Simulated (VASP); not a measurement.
**TiAl: single point with PBE**

The system is TiAl.

```xyz
2
Lattice="2.8357 -0.0151 0.0287 -1.4309 2.4785 0.0000 0.0468 0.0270 4.7010" Properties=species:S:1:pos:R:3 pbc="T T T"
Ti   -0.0711   -0.0410   -0.1273
Al    0.0857    1.7018    2.4874
```

This cell differs from its parent crystal: strained and its atoms moved.

```yaml
Program: VASP 6.6.1
Task: single point
Functional: PBE
Potentials_or_basis: VASP PAW PBE potentials, release 64 (Ti_sv, Al)
Cutoff: 500 eV
k_mesh: 14 × 14 × 8
Occupations: gaussian, width 0.1 eV
Spin: no spin polarisation
```

```yaml
Pressure: 4.6 GPa
Largest_force: 1.896 eV/Å
Band_gap_on_the_k_mesh: zero (an odd number of electrons rules out a gap without spin polarisation)
```

Forces in eV/Å, atoms in the order of the input:
```
Ti   0.349  0.201  1.852
Al  -0.349 -0.201 -1.852
```

Stress tensor (GPa, compression positive):
```
5.58 2.35 0.24
2.35 2.87 0.14
0.24 0.14 5.30
```

Levels at points of the mesh, in eV from the Fermi level:
```csv
k point,band 5,band 6,band 7,band 8,band 9,band 10
"(0.00, 0.00, 0.00)",-9.00,-2.50,-1.73,1.18,1.35,2.80
"(0.50, 0.00, 0.00)",-3.69,-2.90,-1.40,-1.05,2.06,4.04
"(0.00, 0.50, 0.00)",-3.75,-3.05,-1.30,-1.07,2.10,4.02
"(0.00, 0.00, 0.50)",-8.16,-5.26,-0.50,1.19,1.36,2.74
"(0.50, 0.00, 0.50)",-3.67,-2.61,-1.65,0.63,1.03,1.87
"(0.00, 0.50, 0.50)",-3.74,-2.62,-1.73,0.63,1.01,1.94
```

Wall time 4.7 min on 1 thread of Intel Xeon 8259CL, with other jobs on the host, peak memory 0.31 GiB.

Caveat: the cell differs from its parent crystal (strained and its atoms moved); the cell stands under pressure; forces of over 1 eV/Å act on the atoms, so gaps and moduli don't describe the material at rest.
